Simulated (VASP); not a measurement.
# Ba in VASP: a series of runs, part 3 of 3

VASP 6.6.1. The steps go on from the part before.

**5. Electric field gradients, PBEsol (zz strain of -1 %)**

INCAR reads:

```
SYSTEM = Ba
PREC     = Accurate       ! precision mode
ENCUT    = 400            ! plane-wave cutoff, eV
EDIFF    = 1E-8           ! SCF threshold, eV
ISMEAR   = -1             ! smearing method
SIGMA    = 0.05           ! smearing width, eV
LREAL    = .False.        ! projectors in reciprocal space
LASPH    = .True.         ! aspherical terms in the spheres
NELM     = 120            ! most SCF steps
ALGO     = Normal         ! electronic algorithm
ISIF     = 2              ! what is computed and relaxed
LWAVE    = .False.        ! write WAVECAR
LCHARG   = .False.        ! write CHGCAR
GGA      = PS             ! functional
LEFG     = .True.       
NBANDS   = 11             ! bands
GGA_COMPAT= .False.
```

KPOINTS reads:

```
Automatic mesh
0
Gamma
  10 10 10
  0 0 0
```

POSCAR reads:

```
Ba
1.0
   -2.5000000000      2.5000000000      2.4750000000
    2.5000000000     -2.5000000000      2.4750000000
    2.5000000000      2.5000000000     -2.4750000000
Ba
1
Direct
    0.0000000000      0.0000000000      0.0000000000
```

Potentials or basis: VASP PAW PBE potentials, release 64 (Ba_sv).

Launch:

```sh
cat potpaw_PBE.64/Ba_sv/POTCAR > POTCAR
mpirun -np 1 vasp_std > vasp.out
```

OUTCAR:

```text
SYSTEM = Ba
   PREC = Accurate
   ENCUT = 400
   EDIFF = 1E-8
   ISMEAR = -1
   LREAL = .False.
   LASPH = .True.
   NELM = 120
   ISIF = 2
   GGA = PS

 ion  position               nearest neighbor table
   1  0.000  0.000  0.000-

  LATTYP: Found a body centered tetragonal cell.
 ALAT       =     5.0000000000
 C/A-ratio  =     0.9900000000

  Lattice vectors:

 A1 = (  -2.5000000000,   2.5000000000,   2.4750000000)
 A2 = (   2.5000000000,  -2.5000000000,   2.4750000000)
 A3 = (   2.5000000000,   2.5000000000,  -2.4750000000)

Analysis of symmetry for initial positions (statically):
=====================================================================
 Subroutine PRICEL returns:
 Original cell was already a primitive cell.

 Routine SETGRP: Setting up the symmetry group for a
 body centered tetragonal supercell.

 Subroutine GETGRP returns: Found 16 space group operations
 (whereof 16 operations were pure point group operations)
 out of a pool of 16 trial point group operations.

The static configuration has the point symmetry D_4h.

Analysis of symmetry for dynamics (positions and initial velocities):
=====================================================================
 Subroutine PRICEL returns:
 Original cell was already a primitive cell.

 Routine SETGRP: Setting up the symmetry group for a
 body centered tetragonal supercell.

 Subroutine GETGRP returns: Found 16 space group operations
 (whereof 16 operations were pure point group operations)
 out of a pool of 16 trial point group operations.

The dynamic configuration has the point symmetry D_4h.

 Subroutine INISYM returns: Found 16 space group operations
 (whereof 16 operations are pure point group operations),
 and found     1 'primitive' translations

----------------------------------------------------------------------------------------

                                     Primitive cell

  volume of cell :      61.8750

  direct lattice vectors                    reciprocal lattice vectors
    -2.500000000  2.500000000  2.475000000     0.000000000  0.200000000  0.202020202
     2.500000000 -2.500000000  2.475000000     0.200000000  0.000000000  0.202020202
     2.500000000  2.500000000 -2.475000000     0.200000000  0.200000000  0.000000000

  length of vectors
     4.315741535  4.315741535  4.315741535     0.284274800  0.284274800  0.282842712

  position of ions in fractional coordinates (direct lattice)
     0.000000000  0.000000000  0.000000000

  ion indices of the primitive-cell ions
   primitive index   ion index
                 1           1

----------------------------------------------------------------------------------------

 KPOINTS: Automatic mesh

Automatic generation of k-mesh.
 Grid dimensions read from file:
 generate k-points for:   10   10   10

 Generating k-lattice:

  Cartesian coordinates                     Fractional coordinates (reciprocal lattice)
     0.000000000  0.020000000  0.020202020     0.100000000 -0.000000000  0.000000000
     0.020000000  0.000000000  0.020202020    -0.000000000  0.100000000  0.000000000
     0.020000000  0.020000000  0.000000000     0.000000000  0.000000000  0.100000000

[... 72 lines left out ...]
   EFERMI_NEDOS =   21; number of points for ismear=-14 and -15
   IALGO  =     38    algorithm
   IMIX   =      4    mixing-type and parameters
     AMIX     =   0.40;   BMIX     =  1.00
     AMIX_MAG =   1.60;   BMIX_MAG =  1.00
  volume/ion in A,a.u.               =      61.88       417.55
  Fermi-wavevector in a.u.,A,eV,Ry     =   0.891736  1.685137 10.819265  0.795194
  Thomas-Fermi vector in A             =   2.013595
   LORBIT       =      0    0 simple, 1 ext, 2 COOP (PROOUT), +10 PAW based schemes
   GGA     = PS    functional components
   LHFCALC =     F    Hartree Fock is set to
   AEXX    =    0.0000 exact exchange contribution
   IVDW    =     0    specifies the selected vdW correction
   LEPSILON=     F    determine dielectric tensor
   LRPA    =     F    only Hartree local field effects (RPA)
 non-spin polarized calculation
  energy-cutoff  :      400.00
  volume of cell :       61.88
 maximum number of plane-waves:      1144
   NGX = 15   NGY = 15   NGZ = 15

 number of electron      10.0000000 magnetization

 number of electron       9.9999998 magnetization

 Free energy of the ion-electron system (eV)
  ---------------------------------------------------
  ext. energy  EPLUGINS =         0.00000000
  ---------------------------------------------------
  free energy    TOTEN  =        -2.14840118 eV

  energy without entropy =       -2.13728299  energy(sigma->0) =       -2.14284208

 E-fermi :   1.5801     XC(G=0):  -7.5651

 val. band max:        1.5635998129   @ k =  -0.3000   0.4000   0.3000
 cond. band min:       1.5953324988   @ k =  -0.3000  -0.4000   0.1000
 fundamental gap:      0.0317326859
 Fermi energy:         1.5801213138

 k-point     1 :       0.0000    0.0000    0.0000
  band No.  band energies     occupation
      1     -27.2316      2.00000
      2     -12.1522      2.00000
      3     -12.1522      2.00000
      4     -12.1518      2.00000
      5      -1.1831      2.00000
      6       3.3855      0.00000
      7       3.4477      0.00000
      8       3.4477      0.00000
      9       4.8405      0.00000
     10       4.9318      0.00000
     11       8.5597      0.00000
[... 309 lines left out ...]
 k-point    24 :       0.4000    0.3000   -0.0000
  band No.  band energies     occupation
      1     -27.1792      2.00000
      2     -12.5374      2.00000
      3     -12.4412      2.00000
      4     -12.2126      2.00000
      5       1.5606      1.19263
      6       2.0668      0.00012
      7       2.3043      0.00000
      8       4.9869      0.00000
      9       5.2266      0.00000
     10       6.6102      0.00000
     11       7.7863      0.00000

 [... further k-points ...]

------------------------ aborting loop because EDIFF is reached ----------------------------------------

  FORCE on cell =-STRESS in cart. coord.  units (eV):
  Direction    XX          YY          ZZ          XY          YZ          ZX
  --------------------------------------------------------------------------------------
  -------------------------------------------------------------------------------------
  Total       -0.1893690     -0.1893690     -0.1706425      0.0000000     -0.0000000      0.0000000
  in kB       -4.9034795     -4.9034795     -4.4185776      0.0000000     -0.0000000      0.0000000
  external PRESSURE =      -4.7418455 kB  Pullay stress =       0.0000000 kB

 VOLUME and BASIS-vectors are now :
 -----------------------------------------------------------------------------
  energy-cutoff  :      400.00
  volume of cell :       61.88
      direct lattice vectors                 reciprocal lattice vectors
    -2.500000000  2.500000000  2.475000000     0.000000000  0.200000000  0.202020202
     2.500000000 -2.500000000  2.475000000     0.200000000  0.000000000  0.202020202
     2.500000000  2.500000000 -2.475000000     0.200000000  0.200000000  0.000000000

 POSITION                                       TOTAL-FORCE (eV/Angst)
 -----------------------------------------------------------------------------------
      0.00000      0.00000      0.00000         0.000000      0.000000      0.000000
 -----------------------------------------------------------------------------------
    total drift:                               -0.000000     -0.000000     -0.000000

  FREE ENERGIE OF THE ION-ELECTRON SYSTEM (eV)
  ---------------------------------------------------
  free  energy   TOTEN  =        -2.1484011786 eV

  energy  without entropy=       -2.1372829890  energy(sigma->0) =       -2.14284208

 Electric field gradients (V/A^2)
---------------------------------------------------------------------
 ion       V_xx      V_yy      V_zz      V_xy      V_xz      V_yz
---------------------------------------------------------------------
   1      -0.022    -0.022     0.044    -0.000    -0.000    -0.000
---------------------------------------------------------------------

 Electric field gradients after diagonalization (V/A^2)
 (convention: |V_zz| > |V_xx| > |V_yy|)
----------------------------------------------------------------------
 ion       V_xx      V_yy      V_zz     asymmetry (V_yy - V_xx)/ V_zz
----------------------------------------------------------------------
   1      -0.022    -0.022     0.044       0.003
----------------------------------------------------------------------

           NMR quadrupolar parameters

 Cq : quadrupolar parameter    Cq=e*Q*V_zz/h
 eta: asymmetry parameters     (V_yy - V_xx)/ V_zz
 Q  : nuclear electric quadrupole moment in mb (millibarn)
----------------------------------------------------------------------
 ion       Cq(MHz)       eta       Q (mb)
----------------------------------------------------------------------
   1       0.000       0.003       1.000
----------------------------------------------------------------------
```

Run time: 41 s. Hardware: 1 thread of Intel Xeon 8481C, shared host; peak memory 0.18 GiB.

Results:

```yaml
Free_energy: -2.1484 eV
Pressure: -0.5 GPa
Band_gap_on_the_k_mesh: zero (bands 5 and 6 overlap by 0.90 eV)
Largest_electric_field_gradient_by_atom: under 0.05 V/Å² on every atom
```

Caveat: the cell differs from its parent crystal (zz strain of -1 %); the PAW data sets were made with another functional, which shifts forces and pressure a little; spin-orbit coupling is left out, which moves the levels of the heavy elements.

**6. Summary**

```tsv
cell	gap on the mesh (eV)	pressure (GPa)
a = 4.359 Å, angles 110.0°, 1 atom	none	-0.5
a = 4.316 Å, angles 109.2°, 1 atom	none	-0.6
a = 4.388 Å, angles 108.9, 108.9, 110.5°, 1 atom	none	-0.8
a = 4.316 Å, angles 109.2, 109.2, 110.0°, 1 atom	none	-0.5
```

Alike in all rows: task electric field gradients; level PBEsol; potentials or basis VASP PAW PBE potentials, release 64 (Ba_sv); no spin polarisation; k mesh 10 × 10 × 10; cutoff (eV) 400; smearing fermi-dirac 0.05 eV.

Caveats: the PAW data sets were made with another functional, which shifts forces and pressure a little; spin-orbit coupling is left out, which moves the levels of the heavy elements.

Total energies depend on the potentials used, so only differences within one code and one set of settings carry meaning.

The gap in the log of VASP goes by the Fermi energy; the results here count the filled bands.